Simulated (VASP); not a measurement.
# Ga (Cmcm) in VASP: notebook

Ga is run at these levels: PBEsol; tasks: single point.

Program: VASP 6.6.1. These are calculated values, not measurements. Logs are shortened: lines on timing, memory, paths and dates and some standing lists are left out, and cuts for length are marked.

## Step 1: The cell of the first run

The structure is orthorhombic, space group Cmcm (No. 63). Conventional cell: a = 3.045 Å, b = 8.537 Å, c = 3.091 Å, α = 90.00°, β = 90.00°, γ = 90.00°. Within 3.6 Å of Ga (site symmetry m2m) lie 10 Ga at 2.75 to 3.09 Å.

## Step 2: Single point, PBEsol (strain +0.050 along x and y, -0.025 along z)

INCAR reads:

```
SYSTEM = Ga
ALGO     = Normal         ! electronic algorithm
EDIFF    = 1E-6           ! SCF threshold, eV
ENCUT    = 500            ! plane-wave cutoff, eV
GGA      = PS             ! functional
GGA_COMPAT= .FALSE.      
ISIF     = 2              ! what is computed and relaxed
ISMEAR   = 0              ! smearing method
LASPH    = .TRUE.         ! aspherical terms in the spheres
LCHARG   = .FALSE.        ! write CHGCAR
LREAL    = .FALSE.        ! projectors in reciprocal space
LWAVE    = .FALSE.        ! write WAVECAR
NBANDS   = 20             ! bands
NELM     = 120            ! most SCF steps
PREC     = Accurate       ! precision mode
SIGMA    = 0.15           ! smearing width, eV
```

KPOINTS reads:

```
k-points
0
G
  18 18 16
  0 0 0
```

POSCAR reads:

```
Ga
1.0
    1.5225000000     -4.2682500000      0.0000000000
    1.5225000000      4.2682500000      0.0000000000
    0.0000000000      0.0000000000      3.0907500000
Ga
2
Direct
    0.8670000000      0.1330000000      0.2500000000
    0.1330000000      0.8670000000      0.7500000000
```

Potentials or basis: VASP PAW PBE potentials, release 64 (Ga_d).

Command:

```sh
$ cat potpaw_PBE.64/Ga_d/POTCAR > POTCAR
$ mpirun -np 1 vasp_std > vasp.out
```

OUTCAR:

```text
SYSTEM = Ga
   EDIFF = 1E-6
   ENCUT = 500
   GGA = PS
   ISIF = 2
   ISMEAR = 0
   LASPH = .TRUE.
   LREAL = .FALSE.
   NELM = 120
   PREC = Accurate

 ion  position               nearest neighbor table
   1  0.867  0.133  0.250-   2 2.75   2 2.75
   2  0.133  0.867  0.750-   1 2.75   1 2.75

  LATTYP: Found a base centered orthorhombic cell.
 ALAT       =     3.0450000000
 B/A-ratio  =     2.8034482759
 C/A-ratio  =     1.0150246305

  Lattice vectors:

 A1 = (   1.5225000000,  -4.2682500000,   0.0000000000)
 A2 = (   1.5225000000,   4.2682500000,   0.0000000000)
 A3 = (   0.0000000000,   0.0000000000,   3.0907500000)

Analysis of symmetry for initial positions (statically):
=====================================================================
 Subroutine PRICEL returns:
 Original cell was already a primitive cell.

 Routine SETGRP: Setting up the symmetry group for a
 base centered orthorhombic supercell.

 Subroutine GETGRP returns: Found  8 space group operations
 (whereof  4 operations were pure point group operations)
 out of a pool of  8 trial point group operations.

The static configuration has the point symmetry C_2h.
 The point group associated with its full space group is D_2h.

Analysis of symmetry for dynamics (positions and initial velocities):
=====================================================================
 Subroutine PRICEL returns:
 Original cell was already a primitive cell.

 Routine SETGRP: Setting up the symmetry group for a
 base centered orthorhombic supercell.

 Subroutine GETGRP returns: Found  8 space group operations
 (whereof  4 operations were pure point group operations)
 out of a pool of  8 trial point group operations.

The dynamic configuration has the point symmetry C_2h.
 The point group associated with its full space group is D_2h.

 Subroutine INISYM returns: Found  8 space group operations
 (whereof  4 operations are pure point group operations),
 and found     1 'primitive' translations

----------------------------------------------------------------------------------------

                                     Primitive cell

  volume of cell :      40.1699

  direct lattice vectors                    reciprocal lattice vectors
     1.522500000 -4.268250000  0.000000000     0.328407225 -0.117144029  0.000000000
     1.522500000  4.268250000  0.000000000     0.328407225  0.117144029  0.000000000
     0.000000000  0.000000000  3.090750000     0.000000000  0.000000000  0.323546065

  length of vectors
     4.531662423  4.531662423  3.090750000     0.348674675  0.348674675  0.323546065

  position of ions in fractional coordinates (direct lattice)
     0.867000000  0.133000000  0.250000000
     0.133000000  0.867000000  0.750000000

  ion indices of the primitive-cell ions
   primitive index   ion index
                 1           1
                 2           2

----------------------------------------------------------------------------------------

 KPOINTS: k-points

Automatic generation of k-mesh.
 Grid dimensions read from file:
 generate k-points for:   18   18   16

 Generating k-lattice:

  Cartesian coordinates                     Fractional coordinates (reciprocal lattice)
     0.018244846 -0.006508002  0.000000000     0.055555556  0.000000000  0.000000000
     0.018244846  0.006508002  0.000000000     0.000000000  0.055555556  0.000000000
     0.000000000  0.000000000  0.020221629     0.000000000  0.000000000  0.062500000

  Length of vectors
     0.019370815  0.019370815  0.020221629

  Shift w.r.t. Gamma in fractional coordinates (k-lattice)
     0.000000000  0.000000000  0.000000000

 Subroutine IBZKPT returns following result:
 ===========================================

 Found    819 irreducible k-points:

 Following reciprocal coordinates:
            Coordinates               Weight
  0.000000  0.000000  0.000000      1.000000
  0.055556  0.000000  0.000000      4.000000
  0.111111  0.000000  0.000000      4.000000
  0.166667  0.000000  0.000000      4.000000
  0.222222 -0.000000  0.000000      4.000000
  0.277778  0.000000  0.000000      4.000000
[... 16 lines left out ...]
 -0.277778  0.055556  0.000000      4.000000
 -0.222222  0.055556  0.000000      4.000000
 [... further k-points ...]
   k-points           NKPTS =    819   k-points in BZ     NKDIM =    819   number of bands    NBANDS=     20
   number of dos      NEDOS =    301   number of ions     NIONS =      2
   total plane-waves  NPLWV =  31104
   dimension x,y,z NGX =    36 NGY =   36 NGZ =   24
   dimension x,y,z NGXF=    72 NGYF=   72 NGZF=   48
   ions per type =               2
   NGX,Y,Z   is equivalent  to a cutoff of  13.21, 13.21, 12.91 a.u.
   NGXF,Y,Z  is equivalent  to a cutoff of  26.41, 26.41, 25.82 a.u.
 SYSTEM =  Ga
   PREC   = accura    normal or accurate (medium, high low for compatibility)
   ISTART =      0    job   : 0-new  1-cont  2-samecut
   ICHARG =      2    charge: 1-file 2-atom 10-const
   ISPIN  =      1    spin polarized calculation?
   LNONCOLLINEAR =      F non collinear calculations
   LSORBIT =      F    spin-orbit coupling
   LASPH  =      T    aspherical Exc in radial PAW
   ENCUT  =  500.0 eV  36.75 Ry    6.06 a.u.   8.26  8.26  5.64*2*pi/ulx,y,z
   NELM   =    120;   NELMIN=  2; NELMDL= -5     # of ELM steps
   EDIFF  = 0.1E-05   stopping-criterion for ELM
   LREAL  =      F    real-space projection
   EDIFFG = 0.1E-04   stopping-criterion for IOM
   NSW    =      0    number of steps for IOM
   IBRION =     -1    ionic relax: 0-MD 1-quasi-New 2-CG
   NFREE  =      0    steps in history (QN), initial steepest desc. (CG)
   ISIF   =      2    stress and relaxation
   ISYM   =      2    0-nonsym 1-usesym 2-fastsym
   POTIM  = 0.5000    time-step for ionic-motion
   TEBEG  =    0.0;   TEEND  =   0.0 temperature during run
   PSTRESS=    0.0 pullay stress
   NELECT =      26.0000    total number of electrons
   NUPDOWN=      -1.0000    fix difference up-down
   EMIN   =  10.00;   EMAX   =-10.00  energy-range for DOS
   EFERMI =   0.00;   METHOD = LEGACY
   ISMEAR =     0;   SIGMA  =   0.15  broadening in eV -4-tet -1-fermi 0-gaus
   EFERMI_NEDOS =   21; number of points for ismear=-14 and -15
   IALGO  =     38    algorithm
   IMIX   =      4    mixing-type and parameters
     AMIX     =   0.40;   BMIX     =  1.00
     AMIX_MAG =   1.60;   BMIX_MAG =  1.00
  volume/ion in A,a.u.               =      20.08       135.54
  Fermi-wavevector in a.u.,A,eV,Ry     =   1.416116  2.676072 27.284927  2.005386
  Thomas-Fermi vector in A             =   2.537484
   LORBIT       =      0    0 simple, 1 ext, 2 COOP (PROOUT), +10 PAW based schemes
   GGA     = PS    functional components
   LHFCALC =     F    Hartree Fock is set to
   AEXX    =    0.0000 exact exchange contribution
   IVDW    =     0    specifies the selected vdW correction
   LEPSILON=     F    determine dielectric tensor
   LRPA    =     F    only Hartree local field effects (RPA)
 non-spin polarized calculation
 Gauss-broadening in eV      SIGMA  =   0.15
  energy-cutoff  :      500.00
  volume of cell :       40.17
 maximum number of plane-waves:      1040
 NGX is ok and might be reduce to    36

 number of electron      26.0000004 magnetization

 Free energy of the ion-electron system (eV)
  ---------------------------------------------------
  ext. energy  EPLUGINS =         0.00000000
  ---------------------------------------------------
  free energy    TOTEN  =        -6.57458332 eV

  energy without entropy =       -6.56470948  energy(sigma->0) =       -6.56964640

 E-fermi :   4.8231     XC(G=0): -10.7974

 val. band max:        4.8225213009   @ k =   0.1111   0.1111   0.3125
 cond. band min:       4.8256487161   @ k =   0.4444   0.3889   0.3125
 fundamental gap:      0.0031274152
 Fermi energy:         4.8230603425

 k-point     1 :       0.0000    0.0000    0.0000
  band No.  band energies     occupation
      1     -10.1870      2.00000
      2     -10.1247      2.00000
      3     -10.0925      2.00000
      4     -10.0634      2.00000
      5      -9.9432      2.00000
      6      -9.9116      2.00000
[... 12 lines left out ...]
     19      15.3545      0.00000
     20      16.2834      0.00000

 k-point     2 :       0.0556    0.0000    0.0000
  band No.  band energies     occupation
      1     -10.1848      2.00000
      2     -10.1232      2.00000
      3     -10.0915      2.00000
      4     -10.0554      2.00000
      5      -9.9456      2.00000
      6      -9.9133      2.00000
[... 12 lines left out ...]
     19      16.2005      0.00000
     20      16.2619      0.00000

 k-point     3 :       0.1111    0.0000    0.0000
  band No.  band energies     occupation
      1     -10.1782      2.00000
      2     -10.1190      2.00000
      3     -10.0868      2.00000
      4     -10.0356      2.00000
      5      -9.9522      2.00000
      6      -9.9205      2.00000
[... 12 lines left out ...]
     19      16.2936      0.00000
     20      17.6349      0.00000

 k-point     4 :       0.1667    0.0000    0.0000
  band No.  band energies     occupation
      1     -10.1681      2.00000
      2     -10.1126      2.00000
      3     -10.0776      2.00000
      4     -10.0140      2.00000
      5      -9.9577      2.00000
      6      -9.9319      2.00000
[... 12 lines left out ...]
     19      17.1424      0.00000
     20      18.8121      0.00000

 k-point     5 :       0.2222   -0.0000    0.0000
  band No.  band energies     occupation
      1     -10.1556      2.00000
      2     -10.1049      2.00000
      3     -10.0665      2.00000
      4     -10.0109      2.00000
      5      -9.9472      2.00000
      6      -9.9462      2.00000
[... 12 lines left out ...]
     19      17.3032      0.00000
     20      19.8377      0.00000
[... 353 lines left out ...]
      6      -9.9534      2.00000
[... 12 lines left out ...]
     19      15.3418      0.00000
     20      17.7731      0.00000

 k-point    22 :      -0.3333    0.0556    0.0000
  band No.  band energies     occupation
      1     -10.1353      2.00000
      2     -10.0866      2.00000
      3     -10.0644      2.00000
      4     -10.0338      2.00000
      5      -9.9694      2.00000
      6      -9.9487      2.00000
[... 12 lines left out ...]
     19      16.4003      0.00000
     20      18.0303      0.00000

 k-point    23 :      -0.2778    0.0556    0.0000
  band No.  band energies     occupation
      1     -10.1485      2.00000
      2     -10.0949      2.00000
      3     -10.0774      2.00000
      4     -10.0183      2.00000
      5      -9.9534      2.00000
      6      -9.9513      2.00000
[... 12 lines left out ...]
     19      16.8433      0.00000
     20      18.9941      0.00000

 k-point    24 :      -0.2222    0.0556    0.0000
  band No.  band energies     occupation
      1     -10.1618      2.00000
      2     -10.1038      2.00000
      3     -10.0906      2.00000
      4     -10.0094      2.00000
      5      -9.9666      2.00000
      6      -9.9382      2.00000
[... 12 lines left out ...]
     19      16.8201      0.00000
     20      18.4192      0.00000

 [... further k-points ...]
[... 5 lines left out ...]
  --------------------------------------------------------------------------------------
  -------------------------------------------------------------------------------------
  Total       -1.5941539     -0.9836352     -0.8226296      0.0000000      0.0000000      0.0000000
  in kB      -63.5828208    -39.2322858    -32.8105780      0.0000000      0.0000000      0.0000000
  external PRESSURE =     -45.2085615 kB  Pullay stress =       0.0000000 kB

 VOLUME and BASIS-vectors are now :
 -----------------------------------------------------------------------------
  energy-cutoff  :      500.00
  volume of cell :       40.17
      direct lattice vectors                 reciprocal lattice vectors
     1.522500000 -4.268250000  0.000000000     0.328407225 -0.117144029  0.000000000
     1.522500000  4.268250000  0.000000000     0.328407225  0.117144029  0.000000000
     0.000000000  0.000000000  3.090750000     0.000000000  0.000000000  0.323546065

 POSITION                                       TOTAL-FORCE (eV/Angst)
 -----------------------------------------------------------------------------------
      1.52250     -3.13290      0.77269         0.000000      0.179741     -0.000000
      1.52250      3.13290      2.31806         0.000000     -0.179741      0.000000
 -----------------------------------------------------------------------------------
    total drift:                                0.000000     -0.000000     -0.000000

  FREE ENERGIE OF THE ION-ELECTRON SYSTEM (eV)
  ---------------------------------------------------
  free  energy   TOTEN  =        -6.5745833171 eV

  energy  without entropy=       -6.5647094792  energy(sigma->0) =       -6.56964640
```

Run time: 9.8 min. Hardware: 1 thread of Oxide Virtual Turin-like, shared host; peak memory 0.54 GiB.

Results:

- Free energy: -6.5746 eV
- Pressure: -4.5 GPa
- Largest force: 0.180 eV/Å
- Band gap on the k mesh: zero (bands 13 and 14 overlap by 8.65 eV)

Forces in eV/Å, atoms in the order of the input:
```
Ga   0.000  0.180  0.000
Ga   0.000 -0.180  0.000
```

Levels at points of the mesh, in eV from the Fermi level:
```
           k point  band 9  band 10  band 11  band 12  band 13  band 14  band 15  band 16  band 17  band 18
(0.00, 0.00, 0.00)  -14.70   -14.57   -10.70    -2.39    -2.14     4.17     6.56     7.47     7.72     9.29
(0.50, 0.00, 0.00)  -14.64   -14.61    -6.84    -5.32    -1.89    -0.89     5.73     7.42     7.74     9.84
(0.50, 0.50, 0.00)  -14.67   -14.62    -8.88    -8.29     4.76     6.16     6.80     7.10     7.13     8.29
(0.00, 0.00, 0.50)  -14.65   -14.65    -6.69    -6.69     1.80     1.80     2.13     2.13     9.28     9.28
(0.50, 0.00, 0.50)  -14.62   -14.62    -2.97    -2.97    -1.31    -1.31     1.79     1.79     3.98     3.98
(0.50, 0.50, 0.50)  -14.64   -14.64    -5.09    -5.09    -3.77    -3.77     8.67     8.67    10.13    10.13
```

Caveat: the cell differs from its parent crystal (strain +0.050 along x and y, -0.025 along z); the cell stands under tension; the PAW data sets were made with another functional, which shifts forces and pressure a little.

## Step 3: Single point, PBEsol (strain +0.025 along x and y, +0.025 along z)

INCAR reads:

```
PREC = Accurate
ENCUT = 500
EDIFF = 1E-6
ISMEAR = 0
SIGMA = 0.15
LREAL = F
LASPH = T
NELM = 120
ALGO = Normal
ISIF = 2
LWAVE = F
LCHARG = F
GGA = PS
NBANDS = 20
GGA_COMPAT = F
```

KPOINTS reads:

```
regular mesh
0
Gamma
  18 18 16
```

POSCAR reads:

```
Ga
1.0
    1.4862500000     -4.1666250000      0.0000000000
    1.4862500000      4.1666250000      0.0000000000
    0.0000000000      0.0000000000      3.2492500000
Ga
2
Direct
    0.8670000000      0.1330000000      0.2500000000
    0.1330000000      0.8670000000      0.7500000000
```

Potentials or basis: VASP PAW PBE potentials, release 64 (Ga_d).

Command:

```sh
$ cat potpaw_PBE.64/Ga_d/POTCAR > POTCAR
$ mpirun -np 1 vasp_std > vasp.out
```

It took 7.8 min on 1 thread of Oxide Virtual Turin-like, shared host; peak memory 0.53 GiB.

Results (log left out):

| Quantity | Value |
| --- | --- |
| Free energy | -6.5950 eV |
| Pressure | -5.0 GPa |
| Largest force | 0.160 eV/Å |
| Band gap on the k mesh | zero (bands 13 and 14 overlap by 8.79 eV) |

Forces on the atoms (eV/Å):
```
Ga   0.000  0.160  0.000
Ga   0.000 -0.160  0.000
```

Stress tensor (GPa, compression positive):
```
-6.21  0.00  0.00
 0.00 -4.63  0.00
 0.00  0.00 -4.07
```

Levels at points of the mesh, in eV from the Fermi level:
```
           k point  band 11  band 12  band 13  band 14  band 15  band 16
(0.00, 0.00, 0.00)   -10.67    -2.03    -1.74     2.81     6.39     7.43
(0.50, 0.00, 0.00)    -6.48    -5.09    -1.55    -0.49     6.10     6.35
(0.50, 0.50, 0.00)    -8.75    -8.15     4.91     5.53     5.58     6.55
(0.00, 0.00, 0.50)    -7.06    -7.06     1.83     1.83     2.34     2.34
(0.50, 0.00, 0.50)    -3.03    -3.03    -1.48    -1.48     1.84     1.84
(0.50, 0.50, 0.50)    -5.45    -5.45    -3.88    -3.88     9.06     9.06
```

Caveat: the cell differs from its parent crystal (strain +0.025 along x and y, +0.025 along z); the cell stands under tension; the PAW data sets were made with another functional, which shifts forces and pressure a little.
